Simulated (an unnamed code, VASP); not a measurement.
Two plane-wave programs on ZnS

File POSCAR:

```
ZnS
1.0
    3.8087369172      0.0000000000      0.0000000000
   -1.9043684586      3.2984629266      0.0000000000
    0.0000000000      0.0000000000     12.4664651906
Zn S
4 4
Direct
    0.0000000000      0.0000000000      0.0061292106
    0.0000000000      0.0000000000      0.5061292106
    0.3333333333      0.6666666667      0.2440544771
    0.6666666667      0.3333333333      0.7440544771
    0.0000000000      0.0000000000      0.1887024755
    0.0000000000      0.0000000000      0.6887024755
    0.3333333333      0.6666666667      0.4361152126
    0.6666666667      0.3333333333      0.9361152126
```

Contents of INCAR.step1:

```
ALGO     = Normal         # electronic algorithm
EDIFF    = 1E-4           # SCF threshold, eV
ENCUT    = 520            # plane-wave cutoff, eV
GGA      = PE             # functional
ISMEAR   = 0              # smearing method
LASPH    = True           # aspherical terms in the spheres
LCHARG   = False          # write CHGCAR
LREAL    = False          # projectors in reciprocal space
LWAVE    = True           # write WAVECAR
NBANDS   = 46             # bands
NELM     = 80             # most SCF steps
PREC     = Accurate       # precision mode
SIGMA    = 0.05           # smearing width, eV
```

The input INCAR.step2:

```
ALGO     = Normal         # electronic algorithm
EDIFF    = 1E-7           # SCF threshold, eV
ENCUT    = 520            # plane-wave cutoff, eV
ISIF     = 2              # what is computed and relaxed
ISMEAR   = 0              # smearing method
ISTART   = 1            
LASPH    = True           # aspherical terms in the spheres
LCHARG   = False          # write CHGCAR
LMIXTAU  = True         
LREAL    = False          # projectors in reciprocal space
LWAVE    = False          # write WAVECAR
METAGGA  = R2SCAN         # meta-GGA
NBANDS   = 46             # bands
NELM     = 80             # most SCF steps
PREC     = Accurate       # precision mode
SIGMA    = 0.05           # smearing width, eV
```

Contents of KPOINTS:

```
k-points
0
Gamma
  6 6 2
```

Input for the unnamed code:

```yaml
crystal:
  lattice:
    - [3.8087369172, 0.0, 0.0]
    - [-1.9043684586, 3.2984629266, 0.0]
    - [0.0, 0.0, 12.4664651906]
  atoms:
    - { symbol: Zn, position: [0.0, 0.0, 0.0061292106] }
    - { symbol: Zn, position: [0.0, 0.0, 0.5061292106] }
    - { symbol: Zn, position: [0.3333333333, 0.6666666667, 0.2440544771] }
    - { symbol: Zn, position: [0.6666666667, 0.3333333333, 0.7440544771] }
    - { symbol: S, position: [0.0, 0.0, 0.1887024755] }
    - { symbol: S, position: [0.0, 0.0, 0.6887024755] }
    - { symbol: S, position: [0.3333333333, 0.6666666667, 0.4361152126] }
    - { symbol: S, position: [0.6666666667, 0.3333333333, 0.9361152126] }
basis:
  ecutwfc: 500
kpoints:
  mp_grid: { grid: [6, 6, 2] }
hamiltonian:
  xc: r2scan
scf:
  occupations: { method: gaussian, width: 0.05 }
output:
  forces: true
  stress: true
  eigenvalues: true
```

Change from the starting cell: mode 12 (196.1 1/cm) frozen in, largest displacement -0.075 Å.

Alike in both runs: task single point; functional r2SCAN; k mesh 6 × 6 × 2; occupations gaussian, width 0.05 eV; no spin polarisation.

```csv
,VASP,unnamed code
version,VASP 6.6.1,unnamed code
potentials or method,"VASP PAW PBE potentials, release 64 (Zn, S)","scalar-relativistic, plane waves, PAW"
plane-wave cutoff (eV),520,500
valence electrons in the cell,72,72
```

```csv
,VASP,unnamed code,unnamed code less VASP
gap on the k mesh at the Fermi level (eV),2.64,2.63,-0.008
least direct gap on the mesh (eV),2.64,2.63,-0.008
pressure (GPa),0.1,0.1,-0.02
"traceless stress, the component that is largest in VASP (GPa)",0.07,0.07,-0.001
rms of the force components (eV/Å),0.290,0.288,-0.0021
```

VASP's potentials were made for PBE, not for r2SCAN. Atom by atom the forces differ by 0.003 eV/Å (rms over components).

Time and hardware:

|  | unnamed code | VASP |
| --- | --- | --- |
| wall time | 9.6 s | not given |
| run on | 2 threads | 1 core |
| processor | Intel Xeon Platinum 8259CL (Skylake/Cascade Lake) | Intel Xeon 6975P-C (Granite Rapids) |
| launch command | `dft run input.yaml --threads 2 --pin off --max-ram 5120MiB --backend cpu --events-out ev --progress --plain --runs-dir out` | `mpirun -np 1 vasp_std > vasp.out` |

Each time is that of a single run on a shared host, so it is rough. A time includes anything else that the run computed. The unnamed code was a development build. These times show the scale of the cost.
